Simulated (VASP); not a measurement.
# NbW (an interface model) in VASP: further runs

Runs on NbW (an interface model). Level: PBE. Tasks: single point.

Program: VASP 6.6.1. These are calculated values, not measurements. Logs are shortened: lines on timing, memory, paths and dates and some standing lists are left out, and cuts for length are marked.

## Step 1: The cell of the first run

The cell holds layers of an interface, 6 atoms: a = 2.867 Å, b = 2.867 Å, c = 31.788 Å, α = 90.00°, β = 90.00°, γ = 109.47°.

## Step 2: Single point, PBE

The input, INCAR:

```
PREC     = Accurate       # precision mode
ENCUT    = 400            # plane-wave cutoff, eV
EDIFF    = 1E-6           # SCF threshold, eV
ISMEAR   = 1              # smearing method
SIGMA    = 0.1            # smearing width, eV
LREAL    = False          # projectors in reciprocal space
LASPH    = True           # aspherical terms in the spheres
NELM     = 120            # most SCF steps
ALGO     = Normal         # electronic algorithm
ISIF     = 2              # what is computed and relaxed
LWAVE    = False          # write WAVECAR
LCHARG   = True           # write CHGCAR
LDIPOL   = True         
IDIPOL   = 3            
DIPOL    = 0.5 0.5 0.492
GGA      = PE             # functional
LELF     = True           # ELF
LVHAR    = True         
LVACPOTAV= True         
NBANDS   = 50             # bands
GGA_COMPAT= False        
NELMDL   = -8
```

The input, KPOINTS:

```
Automatic mesh
0
Gamma
  8 8 1
```

The input, POSCAR:

```
NbW
1.0
    2.8674683021     -0.0000000080      0.0000000000
   -0.9558227749      2.7034750390      0.0000000000
    0.0000000000      0.0000000000     31.7875686555
Nb W
3 3
Direct
    0.0000000000      0.0000000000      0.3145883886
    0.4981291407      0.5018708593      0.3851617712
    0.0037785985     -0.0037785985      0.4601059743
    0.5054975140      0.4945024860      0.5300074017
    1.0039163870     -0.0039163870      0.5981449626
    0.5030014681      0.4969985319      0.6633543925
```

Potentials or basis: VASP PAW PBE potentials, release 64 (Nb_sv, W_sv).

Launch:

```bash
$ cat potpaw_PBE.64/Nb_sv/POTCAR potpaw_PBE.64/W_sv/POTCAR > POTCAR
$ mpirun -np 1 vasp_std > vasp.out
```

OUTCAR:

```text
PREC = Accurate
   ENCUT = 400
   EDIFF = 1E-6
   ISMEAR = 1
   LREAL = False
   LASPH = True
   NELM = 120
   ISIF = 2
   GGA = PE
   NELMDL = -8

 ion  position               nearest neighbor table
   1  0.000  0.000  0.315-   2 2.79   2 2.79
   2  0.498  0.502  0.385-   1 2.79   1 2.79   3 2.90   3 2.90
   3  0.004  0.996  0.460-   4 2.77   4 2.77   2 2.90   2 2.90   4 3.22   4 3.23
   4  0.505  0.495  0.530-   5 2.73   5 2.73   3 2.77   3 2.77   5 3.18   5 3.19   3 3.22   3 3.23

   5  0.004  0.996  0.598-   6 2.65   6 2.65   4 2.73   4 2.73   6 3.12   6 3.13   4 3.18   4 3.19

   6  0.503  0.497  0.663-   5 2.65   5 2.65   5 3.12   5 3.13

  LATTYP: Found a base centered orthorhombic cell.
 ALAT       =     3.3110671792
 B/A-ratio  =     1.4142135707
 C/A-ratio  =     9.6003997912

  Lattice vectors:

 A1 = (   2.8674683021,  -0.0000000080,   0.0000000000)
 A2 = (  -0.9558227749,   2.7034750390,   0.0000000000)
 A3 = (   0.0000000000,   0.0000000000,  31.7875686555)

Analysis of symmetry for initial positions (statically):
=====================================================================
 Subroutine PRICEL returns:
 Original cell was already a primitive cell.

 Routine SETGRP: Setting up the symmetry group for a
 base centered orthorhombic supercell.

 Subroutine GETGRP returns: Found  2 space group operations
 (whereof  2 operations were pure point group operations)
 out of a pool of  8 trial point group operations.

The static configuration has the point symmetry C_1h.

Analysis of symmetry for dynamics (positions and initial velocities):
=====================================================================
 Subroutine PRICEL returns:
 Original cell was already a primitive cell.

 Routine SETGRP: Setting up the symmetry group for a
 base centered orthorhombic supercell.

 Subroutine GETGRP returns: Found  2 space group operations
 (whereof  2 operations were pure point group operations)
 out of a pool of  8 trial point group operations.

The dynamic configuration has the point symmetry C_1h.

 Subroutine INISYM returns: Found  2 space group operations
 (whereof  2 operations are pure point group operations),
 and found     1 'primitive' translations

----------------------------------------------------------------------------------------

                                     Primitive cell

  volume of cell :     246.4213

  direct lattice vectors                    reciprocal lattice vectors
     2.867468302 -0.000000008  0.000000000     0.348739688  0.123298100  0.000000000
[... 100 lines left out ...]
   PSTRESS=    0.0 pullay stress
   NELECT =      81.0000    total number of electrons
   NUPDOWN=      -1.0000    fix difference up-down
   EMIN   =  10.00;   EMAX   =-10.00  energy-range for DOS
   EFERMI =   0.00;   METHOD = LEGACY
   ISMEAR =     1;   SIGMA  =   0.10  broadening in eV -4-tet -1-fermi 0-gaus
   EFERMI_NEDOS =   21; number of points for ismear=-14 and -15
   IALGO  =     38    algorithm
   IMIX   =      4    mixing-type and parameters
     AMIX     =   0.40;   BMIX     =  1.00
     AMIX_MAG =   1.60;   BMIX_MAG =  1.00
  volume/ion in A,a.u.               =      41.07       277.16
  Fermi-wavevector in a.u.,A,eV,Ry     =   1.129823  2.135056 17.367836  1.276500
  Thomas-Fermi vector in A             =   2.266518
   LORBIT       =      0    0 simple, 1 ext, 2 COOP (PROOUT), +10 PAW based schemes
   GGA     = PE    functional components
   LHFCALC =     F    Hartree Fock is set to
   AEXX    =    0.0000 exact exchange contribution
   IVDW    =     0    specifies the selected vdW correction
   LEPSILON=     F    determine dielectric tensor
   LRPA    =     F    only Hartree local field effects (RPA)
 non-spin polarized calculation
 Methfessel and Paxton  Order N= 1 SIGMA  =   0.10
  energy-cutoff  :      400.00
  volume of cell :      246.42
 maximum number of plane-waves:      4530
   NGX =  9   NGY =  9   NGZ =103

 dipolmoment           0.000000      0.000000     -0.024510 electrons x Angstroem

 number of electron      81.0000001 magnetization

 dipolmoment           0.000000      0.000000      0.001305 electrons x Angstroem

 Free energy of the ion-electron system (eV)
  ---------------------------------------------------
  ext. energy  EPLUGINS =         0.00000000
  ---------------------------------------------------
  free energy    TOTEN  =       -66.82173627 eV

  energy without entropy =      -66.82742970  energy(sigma->0) =      -66.82363408

 E-fermi :   2.0682     XC(G=0):  -6.1238

 val. band max:        2.0594573213   @ k =  -0.3750   0.3750   0.0000
 cond. band min:       2.0809256500   @ k =   0.2500   0.2500   0.0000
 fundamental gap:      0.0214683287
 Fermi energy:         2.0681621211

 k-point     1 :       0.0000    0.0000    0.0000
  band No.  band energies     occupation
      1     -72.0461      2.00000
      2     -71.9504      2.00000
      3     -71.7322      2.00000
      4     -52.5701      2.00000
      5     -52.3114      2.00000
      6     -52.1782      2.00000
[... 1102 lines left out ...]
     49       6.5462      0.00000
     50       6.9108      0.00000

------------------------ aborting loop because EDIFF is reached ----------------------------------------

  FORCE on cell =-STRESS in cart. coord.  units (eV):
  Direction    XX          YY          ZZ          XY          YZ          ZX
  --------------------------------------------------------------------------------------
  -------------------------------------------------------------------------------------
  Total       -8.2554248     -8.2048691      0.1054029      0.0714965      0.0110691     -0.0156540
  in kB      -53.6749571    -53.3462553      0.6853062      0.4648545      0.0719688     -0.1017789
  external PRESSURE =     -35.4453021 kB  Pullay stress =       0.0000000 kB

 VOLUME and BASIS-vectors are now :
 -----------------------------------------------------------------------------
  energy-cutoff  :      400.00
  volume of cell :      246.42
      direct lattice vectors                 reciprocal lattice vectors
     2.867468302 -0.000000008  0.000000000     0.348739688  0.123298100  0.000000000
    -0.955822775  2.703475039  0.000000000     0.000000001  0.369894298  0.000000000
     0.000000000  0.000000000 31.787568655     0.000000000  0.000000000  0.031458839

 POSITION                                       TOTAL-FORCE (eV/Angst)
 -----------------------------------------------------------------------------------
      0.00000      0.00000     10.00000        -0.020128      0.014233     -0.016539
      0.94867      1.35680     12.24336         0.061671     -0.043608      0.040152
     -0.94138      2.69326     14.62565        -0.023616      0.016699     -0.087358
      0.97684      1.33688     16.84765        -0.041144      0.029093     -0.039332
     -0.94085      2.69289     19.01357         0.010750     -0.007601      0.062036
      0.96730      1.34362     21.08642         0.012466     -0.008815      0.041042
 -----------------------------------------------------------------------------------
    total drift:                               -0.000251      0.000178      0.000225

  FREE ENERGIE OF THE ION-ELECTRON SYSTEM (eV)
  ---------------------------------------------------
  free  energy   TOTEN  =       -66.8217362682 eV

  energy  without entropy=      -66.8274296992  energy(sigma->0) =      -66.82363408

 vacuum level on the upper side and lower side of the slab         6.628         6.597
```

OSZICAR:

```text
N       E                     dE             d eps       ncg     rms          rms(c)
DAV:   1     0.881047902183E+03    0.88105E+03   -0.43937E+04  2628   0.130E+03
DAV:   2    -0.617415768363E+01   -0.88722E+03   -0.86606E+03  2478   0.500E+02
DAV:   3    -0.661338381477E+02   -0.59960E+02   -0.57437E+02  3240   0.110E+02
[... 33 lines left out ...]
DAV:  37    -0.668217158954E+02   -0.55818E-05   -0.32504E-07  1552   0.275E-03    0.185E-03
DAV:  38    -0.668217243568E+02   -0.84614E-05   -0.73816E-07  1648   0.265E-03    0.129E-03
DAV:  39    -0.668217312477E+02   -0.68910E-05   -0.54581E-07  1560   0.312E-03    0.758E-04
DAV:  40    -0.668217352758E+02   -0.40281E-05   -0.36662E-07  1568   0.229E-03    0.646E-04
DAV:  41    -0.668217362682E+02   -0.99243E-06   -0.10392E-07  1392   0.138E-03
   1 F= -.66821736E+02 E0= -.66823634E+02  d E =0.569343E-02
```

stdout:

```text
POSCAR found type information on POSCAR NbW
 POSCAR found :  2 types and       6 ions
 scaLAPACK will be used
 LDA part: xc-table for (Slater+PW92), standard interpolation
 POSCAR, INCAR and KPOINTS ok, starting setup
 FFT: planning ... GRIDC
 FFT: planning ... GRID_SOFT
 FFT: planning ... GRID
 WAVECAR not read
 entering main loop
 -----------------------------------------------------------------------------
|                                                                             |
|           W    W    AA    RRRRR   N    N  II  N    N   GGGG   !!!           |
|           W    W   A  A   R    R  NN   N  II  NN   N  G    G  !!!           |
|           W    W  A    A  R    R  N N  N  II  N N  N  G       !!!           |
|           W WW W  AAAAAA  RRRRR   N  N N  II  N  N N  G  GGG   !            |
|           WW  WW  A    A  R   R   N   NN  II  N   NN  G    G                |
|           W    W  A    A  R    R  N    N  II  N    N   GGGG   !!!           |
|                                                                             |
|     Did not find any points to average over, which means that no vacuum     |
|     field-free region was found. Please increase the size of  your cell     |
|     in the dimension of the dipole correction to obtain accurate            |
|     workfunction values.                                                    |
|                                                                             |
 -----------------------------------------------------------------------------
```

Run time: 7.8 min. Hardware: 1 thread of Intel Xeon Platinum 8488C (Sapphire Rapids), shared host; peak memory 0.35 GiB.

What came out:

| Quantity | Value |
| --- | --- |
| Free energy | -66.8217 eV |
| Largest force | 0.092 eV/Å |
| Band gap on the k mesh | zero (an odd number of electrons rules out a gap without spin polarisation) |

Forces in eV/Å, atoms in the order of the input:
```
Nb  -0.020  0.014 -0.017
Nb   0.062 -0.044  0.040
Nb  -0.024  0.017 -0.087
W   -0.041  0.029 -0.039
W    0.011 -0.008  0.062
W    0.012 -0.009  0.041
```

Caveat: spin-orbit coupling is left out, which moves the levels of the heavy elements.

## Step 3: Single point, PBE

The input, INCAR:

```
SYSTEM = NbW
PREC = Accurate
ENCUT = 400
EDIFF = 1E-6
ISMEAR = 1
SIGMA = 0.1
LREAL = .FALSE.
LASPH = .TRUE.
NELM = 120
ALGO = Normal
ISIF = 2
LWAVE = .FALSE.
LCHARG = .FALSE.
LDIPOL = .TRUE.
IDIPOL = 3
DIPOL = 0.5 0.5 0.491
GGA = PE
NBANDS = 50
GGA_COMPAT = .FALSE.
NELMDL = -8
```

The input, KPOINTS:

```
Automatic mesh
0
G
  12 12 1
  0 0 0
```

The input, POSCAR:

```
NbW
1.0
    2.8674683021     -0.0000000080      0.0000000000
   -0.9558227749      2.7034750390      0.0000000000
    0.0000000000      0.0000000000     31.7875686555
Nb W
3 3
Direct
    0.0000000000      0.0000000000      0.3145883886
    0.5000060861      0.4999939139      0.3848096611
    0.0000235651     -0.0000235651      0.4589354812
    0.4999870894      0.5000129106      0.5292576126
    0.9999682370      0.0000317630      0.5976571764
    0.4999540558      0.5000459442      0.6629470487
```

Potentials or basis: VASP PAW PBE potentials, release 64 (Nb_sv, W_sv).

Launch:

```bash
$ cat potpaw_PBE.64/Nb_sv/POTCAR potpaw_PBE.64/W_sv/POTCAR > POTCAR
$ mpirun -np 1 vasp_std > vasp.out
```

It took 13 min on 1 thread of Intel Xeon Platinum 8488C (Sapphire Rapids), shared host; peak memory 0.44 GiB.

It converged, with:

```
Free energy            : -66.8384 eV
Largest force          : 0.033 eV/Å
Band gap on the k mesh : zero (an odd number of electrons rules out a gap without spin polarisation)
```

Forces in eV/Å, atoms in the order of the input:
```
Nb   0.000  0.000 -0.009
Nb   0.000  0.000  0.023
Nb  -0.001  0.000 -0.023
W    0.000  0.000 -0.022
W    0.000  0.000 -0.004
W    0.000  0.000  0.033
```

Levels at points of the mesh, in eV from the Fermi level:
```tsv
k point	band 39	band 40	band 41	band 42	band 43	band 44
(0.00, 0.00, 0.00)	-0.41	-0.08	0.11	0.15	0.48	0.94
(0.50, 0.00, 0.00)	0.37	0.39	1.00	1.69	1.79	1.84
(0.50, 0.50, 0.00)	0.94	1.26	1.28	1.65	2.11	2.35
```

Caveat: spin-orbit coupling is left out, which moves the levels of the heavy elements.
